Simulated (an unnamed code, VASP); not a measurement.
## One calculation of C, two programs

```
C
1.0
     2.28037    0.00000    0.00000
    -1.14019    1.97486    0.00000
     0.00000    0.00000   23.92229
C
4
Direct
  0.00000 0.00000 0.57116
  0.00000 0.00000 0.42884
  0.33333 0.66667 0.42882
  0.66667 0.33333 0.57118
```

Change from the starting cell: strain -0.0750 x Voigt [1, 1, 0, 0, 0, 0], atoms carried along.

Alike in both runs: task single point; functional PBE; dispersion D3(BJ); k mesh 24 × 24 × 2; occupations gaussian, width 0.15 eV; no spin polarisation.

|  | VASP | unnamed code |
| --- | --- | --- |
| version | VASP 6.6.1 | unnamed code |
| potentials or method | VASP PAW PBE potentials, release 64 (C) | scalar-relativistic, plane waves, PAW |
| plane-wave cutoff (eV) | 600 | 420 |
| valence electrons in the cell | 16 | 16 |

```tsv
	VASP	unnamed code	unnamed code less VASP
gap on the k mesh at the Fermi level (eV)	none	none	-
rms of the force components (eV/Å)	0.003	0.003	+0.0001
```

Atom by atom the forces differ by 0.000 eV/Å (rms over components). A gap of «none» marks a metal or a gap that the smearing closes. The unnamed code's warnings: xc potential rough in thin density.

Run times:

|  | VASP | unnamed code |
| --- | --- | --- |
| wall time | not given | 6.5 s |
| run on | 1 core | 1 thread |
| processor | AMD EPYC 9R45 (Zen 5) | Intel Xeon 6975P-C (Granite Rapids) |
| launch command | `mpirun -np 1 vasp_std > vasp.out` | `dft run input.yaml --threads 1 --pin off --max-ram 2560MiB --backend cpu --events-out ev --progress --plain --runs-dir out` |

Each time is that of a single run on a shared host, so it is rough. A run may also have computed things that aren't shown. The unnamed code was a development build.
